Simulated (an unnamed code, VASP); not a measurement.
HfB in VASP and in the unnamed code

```
Hf B
1.0
     0.00000    2.31000    2.31000
     2.31000    0.00000    2.31000
     2.31000    2.31000    0.00000
Hf B
1 1
Cartesian
  2.3100 2.3100 2.3100
  0.0000 0.0000 0.0000
```

Alike in both runs: task relaxation of cell and atoms; functional r2SCAN; k mesh 10 × 10 × 10; occupations fermi-dirac, width 0.05 eV; no spin polarisation; Hubbard terms Hf d U = 2.0 eV.

|  | VASP | unnamed code |
| --- | --- | --- |
| version | VASP 6.6.1 | unnamed code |
| potentials or method | VASP PAW PBE potentials, release 64 (Hf_pv, B) | unnamed-code PAW |
| plane-wave cutoff (eV) | 600 | 500 |
| valence electrons in the cell | 13 | 29 |

VASP gave:

* gap on the k mesh at the Fermi level, each at its own relaxed structure (eV): none
* relaxed volume (Å³/atom): 14.47
* relaxed length of the cell vector where the two differ most in proportion (Å): 3.446

Estimate the unnamed code's values.

gap on the k mesh at the Fermi level, each at its own relaxed structure (eV): none; relaxed volume (Å³/atom): 14.30; relaxed length of the cell vector where the two differ most in proportion (Å): 3.433.

VASP's potentials were made for PBE, not for r2SCAN. The programs project onto different local orbitals, so the same U acts differently, and such runs can settle in different states. A gap of «none» marks a metal or a gap that the smearing closes. VASP's potentials hold 13 valence electrons a cell and the unnamed code's 29, so a difference there can come from the potentials and not from the codes.

Spin-orbit coupling is off throughout. Noted on VASP's run: the volume moved by over 15 %. Noted on the unnamed code's run: the volume moved by over 15 %; the plane-wave basis is chosen anew once the cell has moved, so the energies of steps on either side of that aren't comparable.

Time and hardware:

|  | VASP | unnamed code |
| --- | --- | --- |
| wall time | not given | 4.1 s |
| run on | 1 core | 2 threads |
| processor | Intel Xeon 6975P-C (Granite Rapids) | AMD EPYC 9R45 (Zen 5) |
| launch command | `mpirun -np 1 vasp_std > vasp.out` | `dft run input.yaml --threads 2 --pin off --max-ram 5632MiB --backend cpu --events-out ev --progress --plain --runs-dir out` |

Each time is that of a single run on a shared host, so it is rough. The unnamed code's time covers its whole relaxation, of 5 steps. The unnamed code was a development build.
